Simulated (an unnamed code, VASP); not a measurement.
**One calculation of W, two programs**

File INCAR:

```
SYSTEM = W
PREC = Accurate
ENCUT = 520
EDIFF = 1E-6
ISMEAR = 0
SIGMA = 0.15
LREAL = .False.
LASPH = .True.
NELM = 60
ALGO = Fast
ISIF = 2
LWAVE = .False.
LCHARG = .False.
GGA = CA
NBANDS = 13
```

The input KPOINTS:

```
Automatic mesh
0
Gamma
  20 20 20
  0 0 0
```

File POSCAR:

```
W
1.0
   -1.4844994732      1.5210356913      1.5210356913
    1.5210356913     -1.4844994732      1.5210356913
    1.5210356913      1.5210356913     -1.4844994732
W
1
Direct
    0.0000000000      0.0000000000      0.0000000000
```

Input for the unnamed code:

```yaml
crystal:
  lattice:
    - [-1.4844994732, 1.5210356913, 1.5210356913]
    - [1.5210356913, -1.4844994732, 1.5210356913]
    - [1.5210356913, 1.5210356913, -1.4844994732]
  atoms:
    - { symbol: W, position: [0.0, 0.0, 0.0] }
basis:
  ecutwfc: 420
kpoints:
  mp_grid: { grid: [20, 20, 20] }
hamiltonian:
  xc: lda
  pseudopotentials: { kind: paw, paw: { folder: soft_1 } }
scf:
  occupations: { method: gaussian, width: 0.15 }
output:
  forces: true
  stress: true
  eigenvalues: true
```

Change from the starting cell: equal engineering shear yz, xz and xy +0.0233, equal normal strain along x, y and z -0.0300.

Alike in both runs: task single point; functional LDA; k mesh 20 × 20 × 20; occupations gaussian, width 0.15 eV; no spin polarisation.

|  | VASP | unnamed code |
| --- | --- | --- |
| version | VASP 6.6.1 | unnamed code |
| potentials or method | VASP PAW LDA potentials, release 64 (W_sv), cutoff 520 eV | scalar-relativistic, plane waves, PAW |
| valence electrons in the cell | 14 | 14 |

|  | VASP | unnamed code | unnamed code less VASP |
| --- | --- | --- | --- |
| gap on the k mesh at the Fermi level (eV) | none | none | - |
| pressure (GPa) | 40.1 | 37.3 | -2.80 |
| traceless stress, the component that is largest in VASP (GPa) | -4.82 | -4.71 | +0.114 |

LDA's correlation is that of Perdew and Zunger in VASP and of Perdew and Wang (1992) in the unnamed code. A gap of «none» marks a metal or a gap that the smearing closes. Both programs put the cell under a high pressure, so it lies far from rest at this level.

Neither program's run includes spin-orbit coupling.

Run times:

|  | unnamed code | VASP |
| --- | --- | --- |
| wall time | 7.9 s | not given |
| run on | 1 thread | 1 core |
| processor | Arm Neoverse V1 | Intel Xeon Platinum 8375C (Ice Lake) |
| launch command | `dft run input.yaml --threads 1 --pin off --max-ram 2048MiB --backend cpu --events-out ev --progress --plain --runs-dir out` | `mpirun -np 1 vasp_std > vasp.out` |

Each time is that of a single run on a host shared with other jobs, which can slow it. A run may also have computed things that aren't shown. The unnamed code was a development build. These times show the scale of the cost.
